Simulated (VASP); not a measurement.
# BaTe (Fm-3m) in VASP: further runs

Runs on BaTe. Level: PBEsol. Tasks: single point.

Everything below comes from runs of VASP 6.6.1. Logs are shortened: lines on timing, memory, paths and dates and some standing lists are left out, and cuts for length are marked.

**1. The cell of the first run**

Symmetry: Fm-3m, No. 225, cubic system. The conventional cell has a = 6.843 Å, b = 6.843 Å, c = 6.843 Å, α = 90.00°, β = 90.00°, γ = 90.00°. Within 4.5 Å of Ba (site symmetry m-3m) lie 6 Te at 3.42 Å. Within 4.5 Å of Te (site symmetry m-3m) lie 6 Ba at 3.42 Å.

**2. Single point, PBEsol**

The input, INCAR:

```
PREC = Accurate
ENCUT = 520
EDIFF = 1E-6
ISMEAR = 0
SIGMA = 0.05
LREAL = F
LASPH = T
NELM = 60
ALGO = Normal
ISIF = 2
LWAVE = F
LCHARG = F
GGA = PS
NBANDS = 15
```

The input, KPOINTS:

```
regular mesh
0
Gamma
  8 8 8
```

The input, POSCAR:

```
BaTe
1.0
    0.0000000000      3.4213285921      3.4213285921
    3.4213285921      0.0000000000      3.4213285921
    3.4213285921      3.4213285921      0.0000000000
Ba Te
1 1
Direct
    0.5000000000      0.5000000000      0.5000000000
    0.0000000000      0.0000000000      0.0000000000
```

Potentials or basis: VASP PAW PBE potentials, release 64 (Ba_sv, Te).

On the command line:

```bash
cat potpaw_PBE.64/Ba_sv/POTCAR potpaw_PBE.64/Te/POTCAR > POTCAR
mpirun -np 1 vasp_std > vasp.out
```

OUTCAR:

```text
PREC = Accurate
   ENCUT = 520
   EDIFF = 1E-6
   ISMEAR = 0
   LREAL = F
   LASPH = T
   NELM = 60
   ISIF = 2
   GGA = PS

 ion  position               nearest neighbor table
   1  0.500  0.500  0.500-   2 3.42   2 3.42   2 3.42   2 3.42   2 3.42   2 3.42
   2  0.000  0.000  0.000-   1 3.42   1 3.42   1 3.42   1 3.42   1 3.42   1 3.42

  LATTYP: Found a face centered cubic cell.
 ALAT       =     6.8426571842

  Lattice vectors:

 A1 = (   0.0000000000,   3.4213285921,   3.4213285921)
 A2 = (   3.4213285921,   0.0000000000,   3.4213285921)
 A3 = (   3.4213285921,   3.4213285921,   0.0000000000)

Analysis of symmetry for initial positions (statically):
=====================================================================
 Subroutine PRICEL returns:
 Original cell was already a primitive cell.

 Routine SETGRP: Setting up the symmetry group for a
 face centered cubic supercell.

 Subroutine GETGRP returns: Found 48 space group operations
 (whereof 48 operations were pure point group operations)
 out of a pool of 48 trial point group operations.

The static configuration has the point symmetry O_h .

Analysis of symmetry for dynamics (positions and initial velocities):
=====================================================================
 Subroutine PRICEL returns:
 Original cell was already a primitive cell.

 Routine SETGRP: Setting up the symmetry group for a
 face centered cubic supercell.

 Subroutine GETGRP returns: Found 48 space group operations
 (whereof 48 operations were pure point group operations)
 out of a pool of 48 trial point group operations.

The dynamic configuration has the point symmetry O_h .

 Subroutine INISYM returns: Found 48 space group operations
 (whereof 48 operations are pure point group operations),
 and found     1 'primitive' translations

----------------------------------------------------------------------------------------

                                     Primitive cell

  volume of cell :      80.0967

  direct lattice vectors                    reciprocal lattice vectors
     0.000000000  3.421328592  3.421328592    -0.146142058  0.146142058  0.146142058
     3.421328592  0.000000000  3.421328592     0.146142058 -0.146142058  0.146142058
     3.421328592  3.421328592  0.000000000     0.146142058  0.146142058 -0.146142058

  length of vectors
     4.838489296  4.838489296  4.838489296     0.253125469  0.253125469  0.253125469

  position of ions in fractional coordinates (direct lattice)
     0.500000000  0.500000000  0.500000000
     0.000000000  0.000000000  0.000000000

  ion indices of the primitive-cell ions
   primitive index   ion index
                 1           1
                 2           2

----------------------------------------------------------------------------------------

 KPOINTS: regular mesh

Automatic generation of k-mesh.
 Grid dimensions read from file:
 generate k-points for:    8    8    8

 Generating k-lattice:

  Cartesian coordinates                     Fractional coordinates (reciprocal lattice)
    -0.018267757  0.018267757  0.018267757     0.125000000  0.000000000  0.000000000
     0.018267757 -0.018267757  0.018267757     0.000000000  0.125000000  0.000000000
     0.018267757  0.018267757 -0.018267757     0.000000000  0.000000000  0.125000000

  Length of vectors
     0.031640684  0.031640684  0.031640684

  Shift w.r.t. Gamma in fractional coordinates (k-lattice)
     0.000000000  0.000000000  0.000000000

 Subroutine IBZKPT returns following result:
 ===========================================

 Found     29 irreducible k-points:

 Following reciprocal coordinates:
            Coordinates               Weight
  0.000000  0.000000  0.000000      1.000000
  0.125000  0.000000  0.000000      8.000000
  0.250000  0.000000  0.000000      8.000000
  0.375000  0.000000  0.000000      8.000000
  0.500000  0.000000  0.000000      4.000000
  0.125000  0.125000  0.000000      6.000000
[... 16 lines left out ...]
  0.500000  0.250000  0.125000     48.000000
 -0.375000  0.250000  0.125000     24.000000
 [... further k-points ...]
   k-points           NKPTS =     29   k-points in BZ     NKDIM =     29   number of bands    NBANDS=     15
   number of dos      NEDOS =    301   number of ions     NIONS =      2
   total plane-waves  NPLWV =  46656
   dimension x,y,z NGX =    36 NGY =   36 NGZ =   36
   dimension x,y,z NGXF=    72 NGYF=   72 NGZF=   72
   ions per type =               1   1
   NGX,Y,Z   is equivalent  to a cutoff of  12.37, 12.37, 12.37 a.u.
   NGXF,Y,Z  is equivalent  to a cutoff of  24.74, 24.74, 24.74 a.u.
 SYSTEM =  unknown system
   PREC   = accura    normal or accurate (medium, high low for compatibility)
   ISTART =      0    job   : 0-new  1-cont  2-samecut
   ICHARG =      2    charge: 1-file 2-atom 10-const
   ISPIN  =      1    spin polarized calculation?
   LNONCOLLINEAR =      F non collinear calculations
   LSORBIT =      F    spin-orbit coupling
   LASPH  =      T    aspherical Exc in radial PAW
   ENCUT  =  520.0 eV  38.22 Ry    6.18 a.u.   9.00  9.00  9.00*2*pi/ulx,y,z
   NELM   =     60;   NELMIN=  2; NELMDL= -5     # of ELM steps
   EDIFF  = 0.1E-05   stopping-criterion for ELM
   LREAL  =      F    real-space projection
   EDIFFG = 0.1E-04   stopping-criterion for IOM
   NSW    =      0    number of steps for IOM
   IBRION =     -1    ionic relax: 0-MD 1-quasi-New 2-CG
   NFREE  =      0    steps in history (QN), initial steepest desc. (CG)
   ISIF   =      2    stress and relaxation
   ISYM   =      2    0-nonsym 1-usesym 2-fastsym
   POTIM  = 0.5000    time-step for ionic-motion
   TEBEG  =    0.0;   TEEND  =   0.0 temperature during run
   PSTRESS=    0.0 pullay stress
   NELECT =      16.0000    total number of electrons
   NUPDOWN=      -1.0000    fix difference up-down
   EMIN   =  10.00;   EMAX   =-10.00  energy-range for DOS
   EFERMI =   0.00;   METHOD = LEGACY
   ISMEAR =     0;   SIGMA  =   0.05  broadening in eV -4-tet -1-fermi 0-gaus
   EFERMI_NEDOS =   21; number of points for ismear=-14 and -15
   IALGO  =     38    algorithm
   IMIX   =      4    mixing-type and parameters
     AMIX     =   0.40;   BMIX     =  1.00
     AMIX_MAG =   1.60;   BMIX_MAG =  1.00
  volume/ion in A,a.u.               =      40.05       270.26
  Fermi-wavevector in a.u.,A,eV,Ry     =   0.956996  1.808460 12.460773  0.915841
  Thomas-Fermi vector in A             =   2.085974
   LORBIT       =      0    0 simple, 1 ext, 2 COOP (PROOUT), +10 PAW based schemes
   GGA     = PS    functional components
   LHFCALC =     F    Hartree Fock is set to
   AEXX    =    0.0000 exact exchange contribution
   IVDW    =     0    specifies the selected vdW correction
   LEPSILON=     F    determine dielectric tensor
   LRPA    =     F    only Hartree local field effects (RPA)
 non-spin polarized calculation
 Gauss-broadening in eV      SIGMA  =   0.05
  energy-cutoff  :      520.00
  volume of cell :       80.10
 maximum number of plane-waves:      2180
   NGX = 17   NGY = 17   NGZ = 17

 number of electron      16.0000000 magnetization

 Free energy of the ion-electron system (eV)
  ---------------------------------------------------
  ext. energy  EPLUGINS =         0.00000000
  ---------------------------------------------------
  free energy    TOTEN  =        -9.16561634 eV

  energy without entropy =       -9.16561634  energy(sigma->0) =       -9.16561634

 E-fermi :   2.8347     XC(G=0):  -8.6876

 val. band max:        2.6012513792   @ k =   0.0000   0.0000   0.0000
 cond. band min:       3.8652913366   @ k =   0.5000   0.5000   0.0000
 fundamental gap:      1.2640399574
 Fermi energy:         2.8346675037

 k-point     1 :       0.0000    0.0000    0.0000
  band No.  band energies     occupation
      1     -24.2145      2.00000
      2      -9.3714      2.00000
      3      -9.3714      2.00000
      4      -9.3714      2.00000
      5      -7.1385      2.00000
      6       2.6013      2.00000
      7       2.6013      2.00000
      8       2.6013      2.00000
      9       5.4100      0.00000
     10       5.4100      0.00000
     11       5.4100      0.00000
     12       5.6265      0.00000
     13       6.1322      0.00000
     14       6.1322      0.00000
     15       9.4327      0.00000

 k-point     2 :       0.1250    0.0000    0.0000
  band No.  band energies     occupation
      1     -24.2116      2.00000
      2      -9.4830      2.00000
      3      -9.3735      2.00000
      4      -9.3735      2.00000
      5      -6.9781      2.00000
      6       2.0242      2.00000
      7       2.3227      2.00000
      8       2.3227      2.00000
      9       5.4471      0.00000
     10       5.6243      0.00000
     11       5.6243      0.00000
     12       6.3384      0.00000
     13       6.6372      0.00000
     14       6.6372      0.00000
     15       9.9794      0.00000

 k-point     3 :       0.2500    0.0000    0.0000
  band No.  band energies     occupation
      1     -24.2046      2.00000
      2      -9.7096      2.00000
      3      -9.3784      2.00000
      4      -9.3784      2.00000
      5      -6.6261      2.00000
      6       1.0839      2.00000
      7       1.8222      2.00000
      8       1.8222      2.00000
      9       5.6304      0.00000
     10       6.1907      0.00000
     11       6.1907      0.00000
     12       7.6571      0.00000
     13       7.8461      0.00000
     14       7.8461      0.00000
     15      11.0304      0.00000

 k-point     4 :       0.3750    0.0000    0.0000
  band No.  band energies     occupation
      1     -24.1975      2.00000
      2      -9.8979      2.00000
      3      -9.3833      2.00000
      4      -9.3833      2.00000
      5      -6.2992      2.00000
      6       0.3789      2.00000
      7       1.4444      2.00000
      8       1.4444      2.00000
      9       6.1472      0.00000
     10       7.0092      0.00000
     11       7.0092      0.00000
     12       8.0960      0.00000
     13       9.2520      0.00000
     14       9.2520      0.00000
     15      10.8757      0.00000
[... 307 lines left out ...]
 k-point    22 :       0.3750    0.2500    0.1250
  band No.  band energies     occupation
      1     -24.1994      2.00000
      2      -9.7239      2.00000
      3      -9.4491      2.00000
      4      -9.3942      2.00000
      5      -6.5760      2.00000
      6       0.7938      2.00000
      7       1.7204      2.00000
      8       2.0361      2.00000
      9       5.1025      0.00000
     10       6.6483      0.00000
     11       6.9821      0.00000
     12       7.2566      0.00000
     13       7.9560      0.00000
     14       9.6624      0.00000
     15      11.1122      0.00000

 k-point    23 :       0.5000    0.2500    0.1250
  band No.  band energies     occupation
      1     -24.1937      2.00000
      2      -9.8062      2.00000
      3      -9.4770      2.00000
      4      -9.4105      2.00000
      5      -6.4447      2.00000
      6       0.6366      2.00000
      7       1.4527      2.00000
      8       1.7215      2.00000
      9       5.5803      0.00000
     10       7.2117      0.00000
     11       7.5411      0.00000
     12       7.7442      0.00000
     13       8.3934      0.00000
     14      10.1764      0.00000
     15      10.4991      0.00000

 k-point    24 :      -0.3750    0.2500    0.1250
  band No.  band energies     occupation
      1     -24.1914      2.00000
      2      -9.8399      2.00000
      3      -9.4804      2.00000
      4      -9.4239      2.00000
      5      -6.3929      2.00000
      6       0.5899      2.00000
      7       1.4612      2.00000
      8       1.4709      2.00000
      9       6.2496      0.00000
     10       6.5503      0.00000
     11       7.9434      0.00000
     12       8.2638      0.00000
     13       8.8169      0.00000
     14       9.6649      0.00000
     15      10.8716      0.00000

 [... further k-points ...]

------------------------ aborting loop because EDIFF is reached ----------------------------------------

  FORCE on cell =-STRESS in cart. coord.  units (eV):
  Direction    XX          YY          ZZ          XY          YZ          ZX
  --------------------------------------------------------------------------------------
  -------------------------------------------------------------------------------------
  Total        0.9807546      0.9807546      0.9807546      0.0000000     -0.0000000      0.0000000
  in kB       19.6180839     19.6180839     19.6180839      0.0000000     -0.0000000      0.0000000
  external PRESSURE =      19.6180839 kB  Pullay stress =       0.0000000 kB

 VOLUME and BASIS-vectors are now :
 -----------------------------------------------------------------------------
  energy-cutoff  :      520.00
  volume of cell :       80.10
      direct lattice vectors                 reciprocal lattice vectors
     0.000000000  3.421328592  3.421328592    -0.146142058  0.146142058  0.146142058
     3.421328592  0.000000000  3.421328592     0.146142058 -0.146142058  0.146142058
     3.421328592  3.421328592  0.000000000     0.146142058  0.146142058 -0.146142058

 POSITION                                       TOTAL-FORCE (eV/Angst)
 -----------------------------------------------------------------------------------
      3.42133      3.42133      3.42133        -0.000000     -0.000000     -0.000000
      0.00000      0.00000      0.00000         0.000000      0.000000      0.000000
 -----------------------------------------------------------------------------------
    total drift:                                0.000000      0.000000      0.000000

  FREE ENERGIE OF THE ION-ELECTRON SYSTEM (eV)
  ---------------------------------------------------
  free  energy   TOTEN  =        -9.1656163441 eV

  energy  without entropy=       -9.1656163441  energy(sigma->0) =       -9.16561634
```

Wall time 54 s (1 thread of Oxide Virtual Turin-like, shared host); peak memory 0.18 GiB.

What came out:

* Free energy: -9.1656 eV
* Pressure: 2.0 GPa
* Band gap on the k mesh: 1.26 eV (least direct gap 1.65 eV)

Levels at points of the mesh, in eV from the valence-band top:
```
           k point  band 5  band 6  band 7  band 8  band 9  band 10  band 11  band 12
(0.00, 0.00, 0.00)   -9.74    0.00    0.00    0.00    2.81     2.81     2.81     3.03
(0.50, 0.00, 0.00)   -8.77   -2.48   -1.29   -1.29    4.16     4.86     4.98     4.98
(0.50, 0.50, 0.00)   -9.51   -1.17   -0.39   -0.39    1.26     4.52     4.84     5.88
```

Caveat: the PAW data sets were made with another functional, which shifts forces and pressure a little; spin-orbit coupling is left out, which moves the levels of the heavy elements.

**3. Single point, PBEsol (40.45 Å³/atom)**

This run uses another cell than the first one, of 40.45 Å³/atom.

The input, INCAR:

```
SYSTEM = BaTe
ALGO = Normal
EDIFF = 1E-6
ENCUT = 520
GGA = PS
ISIF = 2
ISMEAR = 0
LASPH = .TRUE.
LCHARG = .FALSE.
LREAL = .FALSE.
LWAVE = .FALSE.
NBANDS = 15
NELM = 60
PREC = Accurate
SIGMA = 0.05
```

The input, KPOINTS:

```
k-points
0
G
  8 8 8
  0 0 0
```

The input, POSCAR:

```
BaTe
1.0
    0.0000000000      3.4328229225      3.4328229225
    3.4328229225      0.0000000000      3.4328229225
    3.4328229225      3.4328229225      0.0000000000
Ba Te
1 1
Direct
    0.5000000000      0.5000000000      0.5000000000
    0.0000000000      0.0000000000      0.0000000000
```

Potentials or basis: VASP PAW PBE potentials, release 64 (Ba_sv, Te).

On the command line:

```bash
cat potpaw_PBE.64/Ba_sv/POTCAR potpaw_PBE.64/Te/POTCAR > POTCAR
mpirun -np 1 vasp_std > vasp.out
```

Run time: 64 s. Hardware: 1 thread of Oxide Virtual Turin-like, shared host; peak memory 0.18 GiB.

Results (log left out):

```
Free energy            : -9.1745 eV
Pressure               : 1.6 GPa
Band gap on the k mesh : 1.29 eV (least direct gap 1.68 eV)
```

Levels at points of the mesh, in eV from the valence-band top:
```csv
k point,band 5,band 6,band 7,band 8,band 9,band 10,band 11,band 12
"(0.00, 0.00, 0.00)",-9.72,0.00,0.00,0.00,2.82,2.82,2.82,2.98
"(0.50, 0.00, 0.00)",-8.78,-2.45,-1.27,-1.27,4.15,4.83,4.97,4.97
"(0.50, 0.50, 0.00)",-9.49,-1.17,-0.39,-0.39,1.29,4.51,4.79,5.84
```

Caveat: the PAW data sets were made with another functional, which shifts forces and pressure a little; spin-orbit coupling is left out, which moves the levels of the heavy elements. A k mesh can miss the band edges.

(Continued in part 2 of 2.)
